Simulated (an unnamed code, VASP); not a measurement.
## SiGe: VASP beside the unnamed code

```
Si Ge
1.0
     3.92065    0.00000    0.00000
    -1.96033    3.39538    0.00000
     0.00000    0.00000   18.67602
Si Ge
2 2
Direct
  0.33333 0.66667 0.27244
  0.33333 0.16667 0.52881
  0.66667 0.33333 0.24095
  0.66667 0.83333 0.49732
```

Alike in both runs: task single point; functional PBE; dispersion D3(BJ); k mesh 9 × 9 × 1; occupations gaussian, width 0.1 eV; no spin polarisation.

|  | VASP | unnamed code |
| --- | --- | --- |
| version | VASP 6.6.1 | unnamed code |
| potentials or method | VASP PAW PBE potentials, release 64 (Si, Ge_d), cutoff 410 eV | scalar-relativistic, plane waves, PAW |
| valence electrons in the cell | 36 | 36 |

VASP gave:

```
gap on the k mesh at the Fermi level (eV) : 0.12
least direct gap on the mesh (eV)         : 0.12
rms of the force components (eV/Å)        : 0.057
```

Task: What did the unnamed code give for the same quantities?

Result: gap on the k mesh at the Fermi level (eV): 0.12; least direct gap on the mesh (eV): 0.12; rms of the force components (eV/Å): 0.059.

How long it took:

- unnamed code: 17 s of wall time on 1 thread of an Arm Neoverse N1, started by `dft run input.yaml --threads 1 --pin off --max-ram 3072MiB --backend cpu --events-out ev --progress --plain --runs-dir out`.

Each run was timed once on a shared host, so it is rough. A time includes anything else that the run computed. The unnamed code was a development build.
